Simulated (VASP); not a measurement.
# Al3Ni2 (P-3m1) in VASP: notebook

Al3Ni2 is run at these levels: r2SCAN; tasks: single point, relaxation of shape and atoms at fixed volume.

All numbers are computed with VASP 6.6.1; they aren't measurements. Logs are shortened: lines on timing, memory, paths and dates and some standing lists are left out, and cuts for length are marked.

### 1 The cell of the first run

Symmetry: P-3m1, No. 164, trigonal system. The conventional cell has a = 3.967 Å, b = 3.967 Å, c = 4.813 Å, α = 90.00°, β = 90.00°, γ = 120.00°. Al (site symmetry -3m) has 6 Ni at 2.40 Å and 6 Al at 2.85 Å within 3.2 Å. Al (site symmetry 3m) has 5 Ni at 2.40 to 2.49 Å and 6 Al at 2.70 to 2.85 Å within 3.2 Å. Within 3.2 Å of Ni (site symmetry 3m) lie 8 Al at 2.40 to 2.49 Å and 3 Ni at 2.69 Å.

### 2 Single point, r2SCAN (equal strain along all axes, cell held: -1.0 %, then relaxed in part)

Input file POSCAR:

```
Al3Ni2
1.0
    3.9666541540      0.0000000000      0.0000000000
   -1.9833270770      3.4352232654      0.0000000000
    0.0000000000      0.0000000000      4.8129117586
Al Ni
3 2
Direct
    0.0000000000      0.0000000000      0.0000000000
    0.3333333333      0.6666666667      0.6478131315
    0.6666666667      0.3333333333      0.3521868685
    0.3333333333      0.6666666667      0.1465024316
    0.6666666667      0.3333333333      0.8534975684
```

Input file INCAR.step1:

```
SYSTEM = Al3Ni2
PREC     = Accurate       ! precision mode
ENCUT    = 520            ! plane-wave cutoff, eV
ISMEAR   = 0              ! smearing method
SIGMA    = 0.1            ! smearing width, eV
LREAL    = .FALSE.        ! projectors in reciprocal space
LASPH    = .TRUE.         ! aspherical terms in the spheres
NELM     = 80             ! most SCF steps
NBANDS   = 22             ! bands
GGA      = PE             ! functional
ALGO     = Normal         ! electronic algorithm
EDIFF    = 1E-4           ! SCF threshold, eV
LWAVE    = .TRUE.         ! write WAVECAR
LCHARG   = .FALSE.        ! write CHGCAR
```

Input file INCAR.step2:

```
SYSTEM = Al3Ni2
PREC     = Accurate       ! precision mode
ENCUT    = 520            ! plane-wave cutoff, eV
EDIFF    = 1E-7           ! SCF threshold, eV
ISMEAR   = 0              ! smearing method
SIGMA    = 0.1            ! smearing width, eV
LREAL    = .FALSE.        ! projectors in reciprocal space
LASPH    = .TRUE.         ! aspherical terms in the spheres
NELM     = 80             ! most SCF steps
ALGO     = Normal         ! electronic algorithm
ISIF     = 2              ! what is computed and relaxed
LWAVE    = .FALSE.        ! write WAVECAR
LCHARG   = .FALSE.        ! write CHGCAR
METAGGA  = R2SCAN         ! meta-GGA
LMIXTAU  = .TRUE.       
NBANDS   = 22             ! bands
ISTART   = 1
```

Input file KPOINTS:

```
regular mesh
0
G
  12 12 8
  0 0 0
```

Potentials or basis: VASP PAW PBE potentials, release 64 (Al, Ni).

Started as:

```
$ cat potpaw_PBE.64/Al/POTCAR potpaw_PBE.64/Ni/POTCAR > POTCAR
$ cp INCAR.step1 INCAR
$ mpirun -np 1 vasp_std > vasp.out
$ cp INCAR.step2 INCAR
$ mpirun -np 1 vasp_std > vasp.out
```

OUTCAR:

```text
SYSTEM = Al3Ni2
   PREC = Accurate
   ENCUT = 520
   EDIFF = 1E-7
   ISMEAR = 0
   LREAL = .FALSE.
   LASPH = .TRUE.
   NELM = 80
   ISIF = 2
   METAGGA = R2SCAN
   ISTART = 1

 ion  position               nearest neighbor table
   1  0.000  0.000  0.000-   4 2.40   5 2.40   5 2.40   4 2.40   5 2.40   4 2.40   2 2.85   3 2.85
                             2 2.85   3 2.85   3 2.85   2 2.85
   2  0.333  0.667  0.648-   4 2.40   4 2.41   5 2.49   5 2.49   5 2.49   3 2.70   3 2.70   3 2.70
                             1 2.85   1 2.85   1 2.85
   3  0.667  0.333  0.352-   5 2.40   5 2.41   4 2.49   4 2.49   4 2.49   2 2.70   2 2.70   2 2.70
                             1 2.85   1 2.85   1 2.85
   4  0.333  0.667  0.147-   1 2.40   1 2.40   1 2.40   2 2.40   2 2.41   3 2.49   3 2.49   3 2.49
                             5 2.69   5 2.69   5 2.69
   5  0.667  0.333  0.853-   1 2.40   1 2.40   1 2.40   3 2.40   3 2.41   2 2.49   2 2.49   2 2.49
                             4 2.69   4 2.69   4 2.69

  LATTYP: Found a hexagonal cell.
 ALAT       =     3.9666541540
 C/A-ratio  =     1.2133429262

  Lattice vectors:

 A1 = (   3.9666541540,   0.0000000000,   0.0000000000)
 A2 = (  -1.9833270770,   3.4352232654,   0.0000000000)
 A3 = (   0.0000000000,   0.0000000000,   4.8129117586)

Analysis of symmetry for initial positions (statically):
=====================================================================
 Subroutine PRICEL returns:
 Original cell was already a primitive cell.

 Routine SETGRP: Setting up the symmetry group for a
 hexagonal supercell.

 Subroutine GETGRP returns: Found 12 space group operations
 (whereof 12 operations were pure point group operations)
 out of a pool of 24 trial point group operations.

The static configuration has the point symmetry D_3d.

Analysis of symmetry for dynamics (positions and initial velocities):
=====================================================================
 Subroutine PRICEL returns:
 Original cell was already a primitive cell.

 Routine SETGRP: Setting up the symmetry group for a
 hexagonal supercell.

 Subroutine GETGRP returns: Found 12 space group operations
 (whereof 12 operations were pure point group operations)
 out of a pool of 24 trial point group operations.

The dynamic configuration has the point symmetry D_3d.

 Subroutine INISYM returns: Found 12 space group operations
 (whereof 12 operations are pure point group operations),
 and found     1 'primitive' translations

----------------------------------------------------------------------------------------

                                     Primitive cell

  volume of cell :      65.5824

  direct lattice vectors                    reciprocal lattice vectors
     3.966654154  0.000000000  0.000000000     0.252101636  0.145550947  0.000000000
    -1.983327077  3.435223265  0.000000000     0.000000000  0.291101894  0.000000000
     0.000000000  0.000000000  4.812911759     0.000000000  0.000000000  0.207774431

  length of vectors
     3.966654154  3.966654154  4.812911759     0.291101894  0.291101894  0.207774431

  position of ions in fractional coordinates (direct lattice)
     0.000000000  0.000000000  0.000000000
     0.333333333  0.666666667  0.647813132
     0.666666667  0.333333333  0.352186868
     0.333333333  0.666666667  0.146502432
     0.666666667  0.333333333  0.853497568

  ion indices of the primitive-cell ions
   primitive index   ion index
                 1           1
                 2           2
                 3           3
                 4           4
                 5           5

----------------------------------------------------------------------------------------

 KPOINTS: regular mesh

Automatic generation of k-mesh.
 Grid dimensions read from file:
 generate k-points for:   12   12    8

 Generating k-lattice:

  Cartesian coordinates                     Fractional coordinates (reciprocal lattice)
     0.021008470  0.012129246  0.000000000     0.083333333  0.000000000  0.000000000
     0.000000000  0.024258491  0.000000000     0.000000000  0.083333333  0.000000000
     0.000000000  0.000000000  0.025971804     0.000000000  0.000000000  0.125000000

  Length of vectors
     0.024258491  0.024258491  0.025971804

  Shift w.r.t. Gamma in fractional coordinates (k-lattice)
     0.000000000  0.000000000  0.000000000

 Subroutine IBZKPT returns following result:
 ===========================================

 Found    131 irreducible k-points:

 Following reciprocal coordinates:
            Coordinates               Weight
  0.000000  0.000000  0.000000      1.000000
  0.083333  0.000000  0.000000      6.000000
  0.166667  0.000000  0.000000      6.000000
  0.250000  0.000000  0.000000      6.000000
  0.333333  0.000000  0.000000      6.000000
  0.416667  0.000000  0.000000      6.000000
[... 16 lines left out ...]
  0.166667  0.000000  0.125000      6.000000
  0.000000  0.166667  0.125000      6.000000
 [... further k-points ...]
   k-points           NKPTS =    131   k-points in BZ     NKDIM =    131   number of bands    NBANDS=     22
   number of dos      NEDOS =    301   number of ions     NIONS =      5
   total plane-waves  NPLWV =  32400
   dimension x,y,z NGX =    30 NGY =   30 NGZ =   36
   dimension x,y,z NGXF=    60 NGYF=   60 NGZF=   72
   ions per type =               3   2
   NGX,Y,Z   is equivalent  to a cutoff of  12.57, 12.57, 12.43 a.u.
   NGXF,Y,Z  is equivalent  to a cutoff of  25.15, 25.15, 24.87 a.u.
 SYSTEM =  Al3Ni2
   PREC   = accura    normal or accurate (medium, high low for compatibility)
   ISTART =      1    job   : 0-new  1-cont  2-samecut
   ICHARG =      0    charge: 1-file 2-atom 10-const
   ISPIN  =      1    spin polarized calculation?
   LNONCOLLINEAR =      F non collinear calculations
   LSORBIT =      F    spin-orbit coupling
   LASPH  =      T    aspherical Exc in radial PAW
   ENCUT  =  520.0 eV  38.22 Ry    6.18 a.u.   7.38  7.38  8.95*2*pi/ulx,y,z
   NELM   =     80;   NELMIN=  2; NELMDL=  0     # of ELM steps
   EDIFF  = 0.1E-06   stopping-criterion for ELM
   LREAL  =      F    real-space projection
   EDIFFG = 0.1E-05   stopping-criterion for IOM
   NSW    =      0    number of steps for IOM
   IBRION =     -1    ionic relax: 0-MD 1-quasi-New 2-CG
   NFREE  =      0    steps in history (QN), initial steepest desc. (CG)
   ISIF   =      2    stress and relaxation
   ISYM   =      2    0-nonsym 1-usesym 2-fastsym
   POTIM  = 0.5000    time-step for ionic-motion
   TEBEG  =    0.0;   TEEND  =   0.0 temperature during run
   PSTRESS=    0.0 pullay stress
   NELECT =      29.0000    total number of electrons
   NUPDOWN=      -1.0000    fix difference up-down
   EMIN   =  10.00;   EMAX   =-10.00  energy-range for DOS
   EFERMI =   0.00;   METHOD = LEGACY
   ISMEAR =     0;   SIGMA  =   0.10  broadening in eV -4-tet -1-fermi 0-gaus
   EFERMI_NEDOS =   21; number of points for ismear=-14 and -15
   IALGO  =     38    algorithm
   IMIX   =      4    mixing-type and parameters
     AMIX     =   0.40;   BMIX     =  1.00
     AMIX_MAG =   1.60;   BMIX_MAG =  1.00
  volume/ion in A,a.u.               =      13.12        88.51
  Fermi-wavevector in a.u.,A,eV,Ry     =   1.247226  2.356915 21.164846  1.555572
  Thomas-Fermi vector in A             =   2.381368
   LORBIT       =      0    0 simple, 1 ext, 2 COOP (PROOUT), +10 PAW based schemes
   METAGGA = R2SCAN    functional components
   LHFCALC =     F    Hartree Fock is set to
   AEXX    =    0.0000 exact exchange contribution
   IVDW    =     0    specifies the selected vdW correction
   LEPSILON=     F    determine dielectric tensor
   LRPA    =     F    only Hartree local field effects (RPA)
 non-spin polarized calculation
 Gauss-broadening in eV      SIGMA  =   0.10
  energy-cutoff  :      520.00
  volume of cell :       65.58
 maximum number of plane-waves:      1795
 NGX is ok and might be reduce to    30

 number of electron      29.0000023 magnetization

 Free energy of the ion-electron system (eV)
  ---------------------------------------------------
  ext. energy  EPLUGINS =         0.00000000
  ---------------------------------------------------
  free energy    TOTEN  =       -47.32994182 eV

  energy without entropy =      -47.32425789  energy(sigma->0) =      -47.32709985

 E-fermi :   8.8126     XC(G=0): -12.1968

 val. band max:        8.7993697101   @ k =   0.1667   0.0833   0.2500
 cond. band min:       8.8183103077   @ k =   0.2500   0.0833   0.3750
 fundamental gap:      0.0189405976
 Fermi energy:         8.8126060294

 k-point     1 :       0.0000    0.0000    0.0000
  band No.  band energies     occupation
      1      -2.4770      2.00000
      2       3.2313      2.00000
      3       3.6991      2.00000
      4       4.9595      2.00000
      5       4.9596      2.00000
      6       5.6174      2.00000
[... 14 lines left out ...]
     21      16.4203      0.00000
     22      16.4823      0.00000

 k-point     2 :       0.0833    0.0000    0.0000
  band No.  band energies     occupation
      1      -2.3835      2.00000
      2       3.2894      2.00000
      3       3.7343      2.00000
      4       4.9178      2.00000
      5       4.9963      2.00000
      6       5.5670      2.00000
[... 14 lines left out ...]
     21      15.8025      0.00000
     22      15.9010      0.00000

 k-point     3 :       0.1667    0.0000    0.0000
  band No.  band energies     occupation
      1      -2.1042      2.00000
      2       3.4474      2.00000
      3       3.8049      2.00000
      4       4.7705      2.00000
      5       5.1050      2.00000
      6       5.4150      2.00000
[... 14 lines left out ...]
     21      15.5076      0.00000
     22      15.9047      0.00000

 k-point     4 :       0.2500    0.0000    0.0000
  band No.  band energies     occupation
      1      -1.6437      2.00000
      2       3.5639      2.00000
      3       3.7567      2.00000
      4       4.5328      2.00000
      5       5.2792      2.00000
      6       5.2895      2.00000
[... 14 lines left out ...]
     21      15.8631      0.00000
     22      16.1355      0.00000

 k-point     5 :       0.3333    0.0000    0.0000
  band No.  band energies     occupation
      1      -1.0109      2.00000
      2       2.8581      2.00000
      3       3.8502      2.00000
      4       4.5914      2.00000
      5       5.3627      2.00000
      6       5.4969      2.00000
[... 417 lines left out ...]
 k-point    22 :       0.0000    0.0833    0.1250
  band No.  band energies     occupation
      1      -2.2802      2.00000
      2       2.4477      2.00000
      3       4.2800      2.00000
      4       4.9215      2.00000
      5       4.9704      2.00000
      6       5.5607      2.00000
[... 14 lines left out ...]
     21      14.8486      0.00000
     22      15.4804      0.00000

 k-point    23 :       0.1667    0.0000    0.1250
  band No.  band energies     occupation
      1      -2.0011      2.00000
      2       2.6516      2.00000
      3       4.1873      2.00000
      4       4.8528      2.00000
      5       5.1089      2.00000
      6       5.4294      2.00000
[... 14 lines left out ...]
     21      15.5369      0.00000
     22      16.4240      0.00000

 k-point    24 :       0.0000    0.1667    0.1250
  band No.  band energies     occupation
      1      -2.0015      2.00000
      2       2.6575      2.00000
      3       4.2641      2.00000
      4       4.7616      2.00000
      5       5.0684      2.00000
      6       5.4569      2.00000
[... 14 lines left out ...]
     21      15.6404      0.00000
     22      15.9887      0.00000

 [... further k-points ...]

------------------------ aborting loop because EDIFF is reached ----------------------------------------

  FORCE on cell =-STRESS in cart. coord.  units (eV):
  Direction    XX          YY          ZZ          XY          YZ          ZX
  --------------------------------------------------------------------------------------
  -------------------------------------------------------------------------------------
  Total        1.7637755      1.7637755      1.8860142      0.0000000     -0.0000000     -0.0000000
  in kB       43.0890271     43.0890271     46.0753186      0.0000000     -0.0000000     -0.0000000
  external PRESSURE =      44.0844576 kB  Pullay stress =       0.0000000 kB

 VOLUME and BASIS-vectors are now :
 -----------------------------------------------------------------------------
  energy-cutoff  :      520.00
  volume of cell :       65.58
      direct lattice vectors                 reciprocal lattice vectors
     3.966654154  0.000000000  0.000000000     0.252101636  0.145550947  0.000000000
    -1.983327077  3.435223265  0.000000000     0.000000000  0.291101894  0.000000000
     0.000000000  0.000000000  4.812911759     0.000000000  0.000000000  0.207774431

 POSITION                                       TOTAL-FORCE (eV/Angst)
 -----------------------------------------------------------------------------------
      0.00000      0.00000      0.00000        -0.000000      0.000000      0.000000
     -0.00000      2.29015      3.11787         0.000000      0.000000      0.003957
      1.98333      1.14507      1.69504        -0.000000      0.000000     -0.003957
     -0.00000      2.29015      0.70510        -0.000000      0.000000      0.024173
      1.98333      1.14507      4.10781         0.000000     -0.000000     -0.024173
 -----------------------------------------------------------------------------------
    total drift:                               -0.000000      0.000000      0.000000

  FREE ENERGIE OF THE ION-ELECTRON SYSTEM (eV)
  ---------------------------------------------------
  free  energy   TOTEN  =       -47.3299418237 eV

  energy  without entropy=      -47.3242578855  energy(sigma->0) =      -47.32709985
```

Wall time 7 min (1 thread of Intel Xeon 6975P-C (Granite Rapids), shared host); peak memory 0.3 GiB.

What came out:

- Free energy: -47.3299 eV
- Pressure: 4.4 GPa
- Largest force: 0.024 eV/Å
- Band gap on the k mesh: zero (an odd number of electrons rules out a gap without spin polarisation)

Forces on the atoms (eV/Å):
```
Al   0.000  0.000  0.000
Al   0.000  0.000  0.004
Al   0.000  0.000 -0.004
Ni   0.000  0.000  0.024
Ni   0.000  0.000 -0.024
```

Caveat: the cell differs from its parent crystal (equal strain along all axes, cell held: -1.0 %, then relaxed in part); the cell stands under pressure; the PAW data sets were made with another functional, which shifts forces and pressure a little. Spin polarisation is off, so any magnetic state and its effect on volume and gap are missing.

(Part 1 of 2 ends here.)
